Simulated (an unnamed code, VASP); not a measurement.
# Two plane-wave programs on Ga2O3

The input POSCAR:

```
Ga2O3
1.0
    6.1070000000     -1.5185500000      0.0000000000
    6.1070000000      1.5185500000      0.0000000000
   -1.3859888959      0.0000000000      5.6300087380
Ga O
4 6
Direct
    0.0905000000      0.0905000000      0.7946000000
    0.9095000000      0.9095000000      0.2054000000
    0.6586600000      0.6586600000      0.3140200000
    0.3413400000      0.3413400000      0.6859800000
    0.1645000000      0.1645000000      0.1098000000
    0.8355000000      0.8355000000      0.8902000000
    0.1733000000      0.1733000000      0.5632000000
    0.8267000000      0.8267000000      0.4368000000
    0.4959000000      0.4959000000      0.2566000000
    0.5041000000      0.5041000000      0.7434000000
```

Contents of INCAR.step1:

```
SYSTEM = Ga2O3
ALGO = Normal ; EDIFF = 1E-5
ENCUT = 520 ; GGA = PE
ISIF = 2 ; ISMEAR = 0
KPAR = 4 ; LASPH = .TRUE.
LCHARG = .FALSE. ; LREAL = .FALSE.
LWAVE = .TRUE. ; NBANDS = 55
NELM = 60 ; PREC = Accurate
SIGMA = 0.01
```

INCAR.step2

```
SYSTEM = Ga2O3
ALGO = Normal ; EDIFF = 1E-6
ENCUT = 520 ; GGA = PE
HFSCREEN = 0.2079 ; ISIF = 2
ISMEAR = 0 ; ISTART = 1
KPAR = 4 ; LASPH = .TRUE.
LCHARG = .FALSE. ; LHFCALC = .TRUE.
LREAL = .FALSE. ; LWAVE = .FALSE.
NBANDS = 55 ; NELM = 60
PREC = Accurate ; PRECFOCK = Fast
SIGMA = 0.01
```

File KPOINTS:

```
k-points
0
G
  4 4 2
  0 0 0
```

Input for the unnamed code:

```yaml
crystal:
  lattice:
    - [6.107, -1.51855, 0.0]
    - [6.107, 1.51855, 0.0]
    - [-1.3859888959, 0.0, 5.630008738]
  atoms:
    - { symbol: Ga, position: [0.0905, 0.0905, 0.7946] }
    - { symbol: Ga, position: [0.9095, 0.9095, 0.2054] }
    - { symbol: Ga, position: [0.65866, 0.65866, 0.31402] }
    - { symbol: Ga, position: [0.34134, 0.34134, 0.68598] }
    - { symbol: O, position: [0.1645, 0.1645, 0.1098] }
    - { symbol: O, position: [0.8355, 0.8355, 0.8902] }
    - { symbol: O, position: [0.1733, 0.1733, 0.5632] }
    - { symbol: O, position: [0.8267, 0.8267, 0.4368] }
    - { symbol: O, position: [0.4959, 0.4959, 0.2566] }
    - { symbol: O, position: [0.5041, 0.5041, 0.7434] }
scf:
  occupations: { method: fixed }
  n_extra_bands: 4
output:
  eigenvalues: true
  write_density: true
  write_potential: true
  elf: true
  volumetric_format: npy
kpoints:
  mp_grid: { grid: [4, 4, 2] }
hamiltonian:
  xc: hse06
checkpoint:
  read: start.run
  write: ck
  compress: false
  write_wavefunctions: false
  write_every: 100000
```

Alike in both runs: task single point; functional HSE06; k mesh 4 × 4 × 2; no spin polarisation.

```csv
,VASP,unnamed code
version,VASP 6.6.1,unnamed code
potentials or method,"VASP PAW PBE potentials, release 64 (Ga_d, O)","scalar-relativistic, plane waves, PAW"
plane-wave cutoff (eV),520,420
occupations,"gaussian, width 0.01 eV",fixed
valence electrons in the cell,88,88
```

```csv
,VASP,unnamed code,unnamed code less VASP
gap on the k mesh at the Fermi level (eV),4.26,4.26,+0.005
least direct gap on the mesh (eV),4.27,4.27,+0.003
```

The k mesh is coarse, so the values compare programs but aren't converged.

Time and hardware:

- unnamed code: 5.8 s of wall time on 8 threads of an Intel Xeon 6975P-C (Granite Rapids), started by `dft run input.yaml --threads 8 --pin off --max-ram 23552MiB --backend cpu --events-out ev --progress --plain --runs-dir out`.

Each run was timed once on a shared host, so it is rough. A time includes anything else that the run computed. The unnamed code was a development build.
